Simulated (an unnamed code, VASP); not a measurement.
# CoO: VASP beside the unnamed code

```xyz
2
Lattice="0.0000 2.1315 2.1315 2.1315 0.0000 2.1315 2.1315 2.1315 0.0000" Properties=species:S:1:pos:R:3 pbc="T T T"
Co    0.0000    0.0000    0.0000
O     2.1315    2.1315    2.1315
```

Alike in both runs: task single point; functional PBE; k mesh 22 × 22 × 22; occupations gaussian, width 0.15 eV; collinear spin.

```csv
,VASP,unnamed code
version,VASP 6.6.1,unnamed code
potentials or method,"VASP PAW PBE potentials, release 64 (Co, O)","scalar-relativistic, plane waves, PAW"
plane-wave cutoff (eV),520,420
valence electrons in the cell,15,23
```

```csv
,VASP,unnamed code,unnamed code less VASP
gap on the k mesh at the Fermi level (eV),none,none,-
pressure (GPa),-2.3,-1.8,+0.55
net moment per atom (μB),1.45,1.46,+0.016
size of the moment on the site where the two differ most (μB),2.55,2.49,-0.058
```

Site moments also hang on the region over which each program counts them. A gap of «none» marks a metal or a gap that the smearing closes. With one functional, cell and mesh, what is left measures potentials, basis and numerics. VASP's potentials hold 15 valence electrons a cell and the unnamed code's 23, so a difference there can come from the potentials and not from the codes.

Cost of the runs:

- unnamed code: 61 s of wall time on 1 thread of an Intel Xeon at 2.5 GHz (Skylake/Cascade Lake), started by `dft run input.yaml --threads 1 --pin off --max-ram 2560MiB --backend cpu --events-out ev --progress --plain --runs-dir out`.

Each time is that of a single run on a host shared with other jobs, which can slow it. A run may also have computed things that aren't shown. The unnamed code was a development build. These times show the scale of the cost.
